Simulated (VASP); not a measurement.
# KBa2B2O6 (P1) in VASP: a series of runs

The runs below take KBa2B2O6 through single point, molecular dynamics, with PBE.

All numbers are computed with VASP 6.6.1; they aren't measurements. Logs are shortened: lines on timing, memory, paths and dates and some standing lists are left out, and cuts for length are marked.

## 1. The cell of the first run

The typed cell holds 11 atoms: a = 5.621 Å, b = 5.720 Å, c = 6.768 Å, α = 114.31°, β = 65.08°, γ = 117.28°.

## 2. Single point, PBE

INCAR

```
PREC = Accurate ; ENCUT = 520
EDIFF = 1E-7 ; ISMEAR = -1
SIGMA = 0.05 ; LREAL = F
LASPH = T ; NELM = 100
ALGO = Normal ; ISIF = 2
LWAVE = F ; LCHARG = F
GGA = PE ; NBANDS = 46
```

KPOINTS

```
Automatic mesh
0
Gamma
  3 3 3
```

POSCAR

```
KBa2B2O6
1.0
    0.1054280000      5.6193790000     -0.0487150000
    5.0341700000     -2.7161790000      0.0293350000
   -1.6033500000      2.8312070000     -5.9345130000
O Ba B K
6 2 2 1
Direct
    0.2910413218      0.4059563675      0.8123929718
    0.6976911214      0.6321666303      0.2023447560
    0.2922499764      0.7435292087      0.7189015294
    0.2516315609      0.2277307747      0.3152028230
    0.6993576978      0.2507627077      0.2319524641
    0.7254118858      0.7371344765      0.7187114427
    0.2126446702      0.7200249364      0.3055200901
    0.7847721459      0.2528571664      0.6826668658
    0.4621814158      0.6282205352      0.7178450332
    0.5463678532      0.3876849624      0.2493688072
    0.0563364487      0.0275294381      0.9933410115
```

Potentials or basis: VASP PAW PBE potentials, release 64 (O, Ba_sv, B, K_sv).

Launch:

```sh
cat potpaw_PBE.64/O/POTCAR potpaw_PBE.64/Ba_sv/POTCAR potpaw_PBE.64/B/POTCAR potpaw_PBE.64/K_sv/POTCAR > POTCAR
mpirun -np 1 vasp_std > vasp.out
```

OUTCAR:

```text
PREC = Accurate
   ENCUT = 520
   EDIFF = 1E-7
   ISMEAR = -1
   LREAL = F
   LASPH = T
   NELM = 100
   ISIF = 2
   GGA = PE

 ion  position               nearest neighbor table
   1  0.291  0.406  0.812-   9 1.41  11 2.48   8 2.96   8 2.97   7 3.02
   2  0.698  0.632  0.202-  10 1.35  11 2.69   7 2.75   7 3.03   8 3.25
   3  0.292  0.744  0.719-   9 1.38  11 2.29   7 2.96   8 2.96   8 2.97
   4  0.252  0.228  0.315-  10 1.45  11 2.46   8 2.76   7 2.79   7 2.95
   5  0.699  0.251  0.232-  10 1.35  11 2.49   7 2.96   7 3.07   8 3.28
   6  0.725  0.737  0.719-   9 1.32  11 2.69   8 2.84   8 2.91   7 2.98
   7  0.213  0.720  0.306-   2 2.75   4 2.79   4 2.95   3 2.96   5 2.96   6 2.98   1 3.02   2 3.03
                            10 3.06   5 3.07  10 3.44  11 3.52   8 3.74  11 3.79   8 4.09  11 4.09
   8  0.785  0.253  0.683-   4 2.76   6 2.84   6 2.91   3 2.96   1 2.96   1 2.97   3 2.97   9 3.24
                             2 3.25   5 3.28   9 3.28  10 3.36  11 3.60   7 3.74  11 3.89  11 3.90
   9  0.462  0.628  0.718-   6 1.32   3 1.38   1 1.41   8 3.24   8 3.28
  10  0.546  0.388  0.249-   5 1.35   2 1.35   4 1.45   7 3.06   8 3.36   7 3.44
  11  0.056  0.028  0.993-   3 2.29   4 2.46   1 2.48   5 2.49   6 2.69   2 2.69   7 3.52   8 3.60
                             7 3.79   8 3.89   8 3.90   8 4.08   7 4.09   7 4.12

  LATTYP: Found a triclinic cell.
 ALAT       =    10.4620835096
 B/A-ratio  =     0.6469010102
 C/A-ratio  =     0.5642198962
 COS(alpha) =     0.0023528239
 COS(beta)  =     0.2744795751
 COS(gamma) =     0.8732876783

  Lattice vectors:

 A1 = (   1.4979220000,  -8.4505860000,   5.9832280000)
 A2 = (   1.6033500000,  -2.8312070000,   5.9345130000)
 A3 = (  -5.1395980000,  -2.9032000000,   0.0193800000)

Analysis of symmetry for initial positions (statically):
=====================================================================
 Subroutine PRICEL returns:
 Original cell was already a primitive cell.

 Routine SETGRP: Setting up the symmetry group for a
 triclinic supercell.

 Subroutine GETGRP returns: Found  1 space group operations
 (whereof  1 operations were pure point group operations)
 out of a pool of  2 trial point group operations.

The static configuration has the point symmetry C_1 .

Analysis of symmetry for dynamics (positions and initial velocities):
=====================================================================
 Subroutine PRICEL returns:
 Original cell was already a primitive cell.

 Routine SETGRP: Setting up the symmetry group for a
 triclinic supercell.

 Subroutine GETGRP returns: Found  1 space group operations
 (whereof  1 operations were pure point group operations)
 out of a pool of  2 trial point group operations.

The dynamic configuration has the point symmetry C_1 .

 Subroutine INISYM returns: Found  1 space group operations
 (whereof  1 operations are pure point group operations),
 and found     1 'primitive' translations

----------------------------------------------------------------------------------------

                                     Primitive cell

  volume of cell :     168.8251

  direct lattice vectors                    reciprocal lattice vectors
     0.105428000  5.619379000 -0.048715000     0.094986751  0.176681761  0.058627495
     5.034170000 -2.716179000  0.029335000     0.196714580 -0.004168640 -0.055135881
    -1.603350000  2.831207000 -5.934513000     0.000192660 -0.001470944 -0.169259626

  length of vectors
     5.620579024  5.720258429  6.767932391     0.208988302  0.204337880  0.169266127

  position of ions in fractional coordinates (direct lattice)
     0.291041322  0.405956368  0.812392972
     0.697691121  0.632166630  0.202344756
     0.292249976  0.743529209  0.718901529
     0.251631561  0.227730775  0.315202823
     0.699357698  0.250762708  0.231952464
     0.725411886  0.737134477  0.718711443
     0.212644670  0.720024936  0.305520090
     0.784772146  0.252857166  0.682666866
     0.462181416  0.628220535  0.717845033
     0.546367853  0.387684962  0.249368807
     0.056336449  0.027529438  0.993341011

  ion indices of the primitive-cell ions
   primitive index   ion index
                 1           1
                 2           2
                 3           3
                 4           4
                 5           5
                 6           6
                 7           7
                 8           8
                 9           9
                10          10
                11          11

----------------------------------------------------------------------------------------

 KPOINTS: Automatic mesh

Automatic generation of k-mesh.
 Grid dimensions read from file:
 generate k-points for:    3    3    3

 Generating k-lattice:

  Cartesian coordinates                     Fractional coordinates (reciprocal lattice)
     0.031662250  0.058893920  0.019542498     0.333333333 -0.000000000  0.000000000
     0.065571527 -0.001389547 -0.018378627     0.000000000  0.333333333  0.000000000
     0.000064220 -0.000490315 -0.056419875     0.000000000  0.000000000  0.333333333

  Length of vectors
     0.069662767  0.068112627  0.056422042

  Shift w.r.t. Gamma in fractional coordinates (k-lattice)
     0.000000000  0.000000000  0.000000000

 Subroutine IBZKPT returns following result:
 ===========================================

 Found     14 irreducible k-points:

 Following reciprocal coordinates:
            Coordinates               Weight
  0.000000  0.000000  0.000000      1.000000
  0.333333  0.000000  0.000000      2.000000
  0.000000  0.333333 -0.000000      2.000000
  0.333333  0.333333 -0.000000      2.000000
 -0.333333  0.333333 -0.000000      2.000000
  0.000000 -0.000000  0.333333      2.000000
  0.333333  0.000000  0.333333      2.000000
 -0.333333 -0.000000  0.333333      2.000000
  0.000000  0.333333  0.333333      2.000000
  0.333333  0.333333  0.333333      2.000000
 -0.333333  0.333333  0.333333      2.000000
  0.000000 -0.333333  0.333333      2.000000
  0.333333 -0.333333  0.333333      2.000000
 -0.333333 -0.333333  0.333333      2.000000
   k-points           NKPTS =     14   k-points in BZ     NKDIM =     14   number of bands    NBANDS=     46
   number of dos      NEDOS =    301   number of ions     NIONS =     11
   total plane-waves  NPLWV = 100800
   dimension x,y,z NGX =    42 NGY =   48 NGZ =   50
   dimension x,y,z NGXF=    84 NGYF=   96 NGZF=  100
   ions per type =               6   2   2   1
   NGX,Y,Z   is equivalent  to a cutoff of  12.42, 13.95, 12.28 a.u.
   NGXF,Y,Z  is equivalent  to a cutoff of  24.85, 27.90, 24.56 a.u.
 SYSTEM =  unknown system
   PREC   = accura    normal or accurate (medium, high low for compatibility)
   ISTART =      0    job   : 0-new  1-cont  2-samecut
   ICHARG =      2    charge: 1-file 2-atom 10-const
   ISPIN  =      1    spin polarized calculation?
   LNONCOLLINEAR =      F non collinear calculations
   LSORBIT =      F    spin-orbit coupling
   LASPH  =      T    aspherical Exc in radial PAW
   ENCUT  =  520.0 eV  38.22 Ry    6.18 a.u.  10.45 10.64 12.58*2*pi/ulx,y,z
   NELM   =    100;   NELMIN=  2; NELMDL= -5     # of ELM steps
   EDIFF  = 0.1E-06   stopping-criterion for ELM
   LREAL  =      F    real-space projection
   EDIFFG = 0.1E-05   stopping-criterion for IOM
   NSW    =      0    number of steps for IOM
   IBRION =     -1    ionic relax: 0-MD 1-quasi-New 2-CG
   NFREE  =      0    steps in history (QN), initial steepest desc. (CG)
   ISIF   =      2    stress and relaxation
   ISYM   =      2    0-nonsym 1-usesym 2-fastsym
   POTIM  = 0.5000    time-step for ionic-motion
   TEBEG  =    0.0;   TEEND  =   0.0 temperature during run
   PSTRESS=    0.0 pullay stress
   NELECT =      71.0000    total number of electrons
   NUPDOWN=      -1.0000    fix difference up-down
   EMIN   =  10.00;   EMAX   =-10.00  energy-range for DOS
   EFERMI =   0.00;   METHOD = LEGACY
   ISMEAR =    -1;   SIGMA  =   0.05  broadening in eV -4-tet -1-fermi 0-gaus
   EFERMI_NEDOS =   21; number of points for ismear=-14 and -15
   IALGO  =     38    algorithm
   IMIX   =      4    mixing-type and parameters
     AMIX     =   0.40;   BMIX     =  1.00
     AMIX_MAG =   1.60;   BMIX_MAG =  1.00
  volume/ion in A,a.u.               =      15.35       103.57
  Fermi-wavevector in a.u.,A,eV,Ry     =   1.226541  2.317826 20.468632  1.504402
  Thomas-Fermi vector in A             =   2.361538
   LORBIT       =      0    0 simple, 1 ext, 2 COOP (PROOUT), +10 PAW based schemes
   GGA     = PE    functional components
[... 5 lines left out ...]
 non-spin polarized calculation
  energy-cutoff  :      520.00
  volume of cell :      168.83
 maximum number of plane-waves:      4563
 NGX is ok and might be reduce to    42

 number of electron      71.0000007 magnetization

 Free energy of the ion-electron system (eV)
  ---------------------------------------------------
  ext. energy  EPLUGINS =         0.00000000
  ---------------------------------------------------
  free energy    TOTEN  =       -73.05806671 eV

  energy without entropy =      -72.98467310  energy(sigma->0) =      -73.02136990

 E-fermi :   0.9408     XC(G=0):  -9.4846

 val. band max:        0.9352227741   @ k =   0.0000  -0.3333   0.3333
 cond. band min:       0.9442970159   @ k =   0.0000   0.0000   0.0000
 fundamental gap:      0.0090742418
 Fermi energy:         0.9408137325

 k-point     1 :       0.0000    0.0000    0.0000
  band No.  band energies     occupation
      1     -25.9480      2.00000
      2     -25.0543      2.00000
      3     -24.8285      2.00000
      4     -17.4870      2.00000
      5     -17.3653      2.00000
      6     -16.2238      2.00000
[... 38 lines left out ...]
     45       7.9176      0.00000
     46       8.6133      0.00000
[... 596 lines left out ...]
      6     -16.2754      2.00000
[... 38 lines left out ...]
     45       8.4530      0.00000
     46       8.7478      0.00000

------------------------ aborting loop because EDIFF is reached ----------------------------------------

  FORCE on cell =-STRESS in cart. coord.  units (eV):
  Direction    XX          YY          ZZ          XY          YZ          ZX
  --------------------------------------------------------------------------------------
  -------------------------------------------------------------------------------------
  Total        3.6674108      5.2155155      2.8583908     -4.3063725      1.3150192     -1.1684916
  in kB       34.8043208     49.4960854     27.1265909    -40.8681706     12.4797443    -11.0891743
  external PRESSURE =      37.1423323 kB  Pullay stress =       0.0000000 kB

 VOLUME and BASIS-vectors are now :
 -----------------------------------------------------------------------------
  energy-cutoff  :      520.00
  volume of cell :      168.83
      direct lattice vectors                 reciprocal lattice vectors
     0.105428000  5.619379000 -0.048715000     0.094986751  0.176681761  0.058627495
     5.034170000 -2.716179000  0.029335000     0.196714580 -0.004168640 -0.055135881
    -1.603350000  2.831207000 -5.934513000     0.000192660 -0.001470944 -0.169259626

 POSITION                                       TOTAL-FORCE (eV/Angst)
 -----------------------------------------------------------------------------------
      0.77179      2.83287     -4.82343        -0.463848      0.402998      0.414717
      2.93156      2.77639     -1.21626         0.533253     -1.289580      0.109863
      2.62121      1.65806     -4.25876         0.610216      0.699128      2.055253
      0.66758      1.68786     -1.87615         1.862084      0.113703      0.084057
      0.96421      3.90554     -1.40324        -0.874469      1.482297     -0.314210
      2.63499      4.10900     -4.27892         1.518235      1.780511      1.341341
      3.15729      0.10421     -1.80235         0.396031     -0.391604      0.201268
      0.26111      5.65590     -4.08211         0.200164      0.411042     -0.241763
      2.06034      2.92318     -4.26415        -1.590441     -2.046348     -2.313804
      1.60945      2.72324     -1.49513        -1.783007     -0.024822     -0.928693
     -1.44815      3.05416     -5.89693        -0.408217     -1.137325     -0.408028
 -----------------------------------------------------------------------------------
    total drift:                               -0.000076     -0.000376      0.000435

  FREE ENERGIE OF THE ION-ELECTRON SYSTEM (eV)
  ---------------------------------------------------
  free  energy   TOTEN  =       -73.0580667088 eV

  energy  without entropy=      -72.9846730960  energy(sigma->0) =      -73.02136990
```

It took 5.1 min on 1 thread of Intel Xeon 6975P-C (Granite Rapids), shared host; peak memory 0.36 GiB.

What came out:

```
Free energy            : -73.0581 eV
Pressure               : 3.7 GPa
Largest force          : 3.474 eV/Å
Band gap on the k mesh : zero (an odd number of electrons rules out a gap without spin polarisation)
```

Forces in eV/Å, atoms in the order of the input:
```
O   -0.464  0.403  0.415
O    0.533 -1.290  0.110
O    0.610  0.699  2.055
O    1.862  0.114  0.084
O   -0.874  1.482 -0.314
O    1.518  1.781  1.341
Ba   0.396 -0.392  0.201
Ba   0.200  0.411 -0.242
B   -1.590 -2.046 -2.314
B   -1.783 -0.025 -0.929
K   -0.408 -1.137 -0.408
```

Levels at points of the mesh, in eV from the Fermi level:
| k point | band 34 | band 35 | band 36 | band 37 | band 38 | band 39 |
| --- | --- | --- | --- | --- | --- | --- |
| (0.00, 0.00, 0.00) | -0.46 | 0.00 | 0.12 | 4.32 | 4.46 | 5.43 |

Caveat: the k points lie up to 0.44 Å⁻¹ apart, too coarse for converged energies and pressures of a metal; spin-orbit coupling is left out, which moves the levels of the heavy elements; an odd number of electrons without spin polarisation forces a metal; a magnetic or distorted state may lie lower.

## 3. Single point, PBE

INCAR

```
SYSTEM = KBa2B2O6
ALGO = Normal
EDIFF = 1E-6
ENCUT = 520
GGA = PE
ISIF = 2
ISMEAR = -1
LASPH = .True.
LCHARG = .True.
LELF = .True.
LREAL = .False.
LVHAR = .True.
LWAVE = .False.
NBANDS = 46
NELM = 100
PREC = Accurate
SIGMA = 0.05
```

KPOINTS

```
k-points
0
Gamma
  3 3 3
  0 0 0
```

POSCAR

```
KBa2B2O6
1.0
    0.1054280000      5.6193790000     -0.0487150000
    5.0341700000     -2.7161790000      0.0293350000
   -1.6033500000      2.8312070000     -5.9345130000
O Ba B K
6 2 2 1
Direct
    0.3074911263      0.4134825077      0.7885086913
    0.6788441106      0.6552243599      0.2082826536
    0.2912552956      0.7240065544      0.6925097696
    0.2798635540      0.2548318197      0.3408208792
    0.7118082044      0.2637288629      0.2187928057
    0.7467280834      0.7357131221      0.6905921827
    0.2027564638      0.7148318208      0.3122201115
    0.7825914224      0.2480733794      0.6832972295
    0.4594139829      0.6271116088      0.7175872674
    0.5348427525      0.3941317611      0.2467132502
    0.0786964868      0.0407566269      0.9929513839
```

Potentials or basis: VASP PAW PBE potentials, release 64 (O, Ba_sv, B, K_sv).

Launch:

```sh
cat potpaw_PBE.64/O/POTCAR potpaw_PBE.64/Ba_sv/POTCAR potpaw_PBE.64/B/POTCAR potpaw_PBE.64/K_sv/POTCAR > POTCAR
mpirun -np 1 vasp_std > vasp.out
```

Wall time 4 min (1 thread of Intel Xeon 6975P-C (Granite Rapids), shared host); peak memory 0.36 GiB.

The run converged. Its results:

```yaml
Free_energy: -72.6069 eV
Pressure: 5.3 GPa
Largest_force: 5.607 eV/Å
Band_gap_on_the_k_mesh: zero (an odd number of electrons rules out a gap without spin polarisation)
```

Forces on the atoms (eV/Å):
```
O   -5.131  0.738 -2.137
O   -1.239 -0.708  0.403
O    1.782  0.194  0.778
O   -1.451 -3.882 -0.439
O    0.237  0.645  0.647
O    0.622 -0.569  0.299
Ba   0.648 -0.689  0.012
Ba   0.302  0.457 -0.122
B    2.970  0.257  1.088
B    1.805  4.484 -0.278
K   -0.546 -0.926 -0.252
```

Stress tensor (GPa, compression positive):
```
 7.11 -1.95  1.86
-1.95  3.49  3.33
 1.86  3.33  5.21
```

Levels at points of the mesh, in eV from the Fermi level:
```tsv
k point	band 33	band 34	band 35	band 36	band 37	band 38	band 39	band 40
(0.00, 0.00, 0.00)	-0.52	-0.51	-0.06	0.11	4.01	4.28	5.24	5.53
```

Caveat: the k points lie up to 0.44 Å⁻¹ apart, too coarse for converged energies and pressures of a metal; spin-orbit coupling is left out, which moves the levels of the heavy elements; an odd number of electrons without spin polarisation forces a metal; a magnetic or distorted state may lie lower.

## 4. Single point, PBE

INCAR

```
PREC     = Accurate       # precision mode
ENCUT    = 520            # plane-wave cutoff, eV
EDIFF    = 1E-7           # SCF threshold, eV
ISMEAR   = -1             # smearing method
SIGMA    = 0.05           # smearing width, eV
LREAL    = False          # projectors in reciprocal space
LASPH    = True           # aspherical terms in the spheres
NELM     = 100            # most SCF steps
ALGO     = Normal         # electronic algorithm
ISIF     = 2              # what is computed and relaxed
LWAVE    = False          # write WAVECAR
LCHARG   = False          # write CHGCAR
GGA      = PE             # functional
NBANDS   = 46             # bands
```

KPOINTS

```
Automatic mesh
0
Gamma
  3 3 3
```

POSCAR

```
KBa2B2O6
1.0
    0.1054280000      5.6193790000     -0.0487150000
    5.0341700000     -2.7161790000      0.0293350000
   -1.6033500000      2.8312070000     -5.9345130000
O Ba B K
6 2 2 1
Direct
    0.3044262653      0.3834302742      0.7813641661
    0.6480100174      0.6644368107      0.2106166834
    0.3058463704      0.7210168463      0.6588169448
    0.2745306836      0.2749429622      0.3659624117
    0.7348895210      0.2760521451      0.2001486637
    0.7680951557      0.7415132559      0.6593947196
    0.1926059648      0.7104489555      0.3188691676
    0.7811851961      0.2437939076      0.6840482542
    0.4744424689      0.6505238360      0.7072623570
    0.5767355814      0.4197761771      0.2538289933
    0.0954448826      0.0517238200      0.9937094621
```

Launch:

```sh
cat potpaw_PBE.64/O/POTCAR potpaw_PBE.64/Ba_sv/POTCAR potpaw_PBE.64/B/POTCAR potpaw_PBE.64/K_sv/POTCAR > POTCAR
mpirun -np 1 vasp_std > vasp.out
```

It took 3.6 min on 1 thread of Intel Xeon 6975P-C (Granite Rapids), shared host; peak memory 0.37 GiB.

Results (log left out):

```
Free energy            : -72.2615 eV
Pressure               : 1.3 GPa
Largest force          : 3.779 eV/Å
Band gap on the k mesh : zero (an odd number of electrons rules out a gap without spin polarisation)
```

Forces on the atoms (eV/Å):
```
O    2.978  0.588  0.070
O   -1.060  1.551  0.574
O    1.285  1.173 -1.314
O    0.769  0.475  1.857
O   -0.271  1.225  0.458
O   -0.223 -2.182 -1.165
Ba   1.128 -0.718  0.622
Ba   0.601  0.478 -0.136
B   -3.678  0.620  0.603
B   -0.494 -2.674 -1.283
K   -1.033 -0.538 -0.287
```

Stress tensor (GPa, compression positive):
```
-2.42 -3.59 -1.68
-3.59  0.26  1.99
-1.68  1.99  6.16
```

Levels at points of the mesh, in eV from the Fermi level:
| k point | band 31 | band 32 | band 33 | band 34 | band 35 | band 36 | band 37 | band 38 | band 39 | band 40 |
| --- | --- | --- | --- | --- | --- | --- | --- | --- | --- | --- |
| (0.00, 0.00, 0.00) | -0.80 | -0.59 | -0.49 | -0.32 | -0.21 | 0.06 | 3.97 | 4.63 | 5.50 | 5.73 |

Caveat: the k points lie up to 0.44 Å⁻¹ apart, too coarse for converged energies and pressures of a metal; spin-orbit coupling is left out, which moves the levels of the heavy elements; an odd number of electrons without spin polarisation forces a metal; a magnetic or distorted state may lie lower.

(Continued in part 2 of 2.)

The gap in the log of VASP goes by the Fermi energy; the results here count the filled bands.